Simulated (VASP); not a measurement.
Input of a VASP 6.6.1 run:

File INCAR:

```
PREC = Accurate ; ENCUT = 500
EDIFF = 1E-6 ; ISMEAR = 0
SIGMA = 0.1 ; LREAL = F
LASPH = T ; NELM = 120
ALGO = Normal ; ISIF = 2
LWAVE = F ; LCHARG = T
GGA = PS ; LELF = T
LVHAR = T ; NBANDS = 18
GGA_COMPAT = F
```

Contents of KPOINTS:

```
regular mesh
0
Gamma
  10 10 10
```

POSCAR

```
ScAl3
1.0
    4.0712516507      0.0000000000      0.0000000000
    0.0000000000      4.0712516507      0.0000000000
    0.0000000000      0.0000000000      4.0712516507
Sc Al
1 3
Direct
    0.0000000000      0.0000000000      0.0000000000
    0.5000000000      0.0000000000      0.5000000000
    0.0000000000      0.5000000000      0.5000000000
    0.5000000000      0.5000000000      0.0000000000
```

Potentials or basis: VASP PAW PBE potentials, release 64 (Sc_sv, Al).

The run is started by

```sh
$ cat potpaw_PBE.64/Sc_sv/POTCAR potpaw_PBE.64/Al/POTCAR > POTCAR
$ mpirun -np 1 vasp_std > vasp.out
```

**Question.** What does it give for the band gap on the k mesh?

**Answer.** Zero (bands 10 and 11 overlap by 3.91 eV).

**Question.** What does it give for the pressure?

**Answer.** 0.1 GPa.

Caveat: the PAW data sets were made with another functional, which shifts forces and pressure a little.

Run time: the PBEsol single point behind this (4 atoms in its input) took 54 s on one MPI rank of Intel Xeon Platinum 8259CL (Skylake/Cascade Lake). The host was shared, so the time is rough.
